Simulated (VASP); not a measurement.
Wanted: the native input for a VASP 6.6.1 run.

```
Task                   : single point
Functional             : r2SCAN
Potentials or basis    : VASP PAW PBE potentials, release 64 (Ir, O)
Cutoff                 : 660 eV
k mesh                 : 4 × 4 × 6
Occupations            : gaussian, width 0.1 eV
Spin                   : collinear spin
Starting moments       : [1.0, 1.0, 0.0, 0.0, 0.0, 0.0] μB
Dipole correction      : no
Further INCAR settings : ALGO = Normal; EDIFF = 1e-06; NBANDS = 34
```

IrO2:

```xyz
6
Lattice="4.5051 0.0000 0.0000 0.0000 4.5051 0.0000 0.0000 0.0000 3.1586" Properties=species:S:1:pos:R:3 pbc="T T T"
Ir    0.0000    0.0000    0.0000
Ir    2.2525    2.2525    1.5793
O     1.3862    1.3862    0.0000
O     0.8663    3.6388    1.5793
O     3.1189    3.1189    0.0000
O     3.6388    0.8663    1.5793
```

The input as run:

POSCAR

```
IrO2
1.0
    4.5051000000      0.0000000000      0.0000000000
    0.0000000000      4.5051000000      0.0000000000
    0.0000000000      0.0000000000      3.1586000000
Ir O
2 4
Direct
    0.0000000000      0.0000000000      0.0000000000
    0.5000000000      0.5000000000      0.5000000000
    0.3077000000      0.3077000000      0.0000000000
    0.1923000000      0.8077000000      0.5000000000
    0.6923000000      0.6923000000      0.0000000000
    0.8077000000      0.1923000000      0.5000000000
```

INCAR.step1

```
  ALGO = Normal
  EDIFF = 1E-5
  ENCUT = 660
  GGA = PE
  GGA_COMPAT = F
  ISMEAR = 0
  ISPIN = 2
  LASPH = T
  LCHARG = F
  LMAXMIX = 4
  LREAL = F
  LWAVE = T
  MAGMOM = 1 1 0 0 0 0
  NBANDS = 34
  NELM = 200
  PREC = Accurate
  SIGMA = 0.1
```

INCAR.step2

```
  ALGO = Normal
  EDIFF = 1E-6
  ENCUT = 660
  GGA_COMPAT = F
  ISIF = 2
  ISMEAR = 0
  ISPIN = 2
  ISTART = 1
  LASPH = T
  LCHARG = F
  LMAXMIX = 4
  LMIXTAU = T
  LORBIT = 11
  LREAL = F
  LWAVE = F
  MAGMOM = 1 1 0 0 0 0
  METAGGA = R2SCAN
  NBANDS = 34
  NELM = 200
  PREC = Accurate
  SIGMA = 0.1
```

KPOINTS

```
k-points
0
Gamma
  4 4 6
```

Potentials or basis: VASP PAW PBE potentials, release 64 (Ir, O).

Command:

```bash
$ cat potpaw_PBE.64/Ir/POTCAR potpaw_PBE.64/O/POTCAR > POTCAR
$ cp INCAR.step1 INCAR
$ mpirun -np 1 vasp_std > vasp.out
$ cp INCAR.step2 INCAR
$ mpirun -np 1 vasp_std > vasp.out
```

Results of the run:

```yaml
Pressure: 2.1 GPa
Largest_force: 0.125 eV/Å
Band_gap_on_the_k_mesh: zero (filled and empty bands overlap)
Net_moment: 0.00 μB per cell
Valence_electrons_inside_the_program's_atomic_spheres: Ir 8.28; O 5.04
```

Caveat: the PAW data sets were made with another functional, which shifts forces and pressure a little; spin-orbit coupling is left out, which moves the levels of the heavy elements.

Run time: 11 min on 1 thread of Oxide Virtual Turin-like Processor (shared host), peak memory 0.29 GiB.
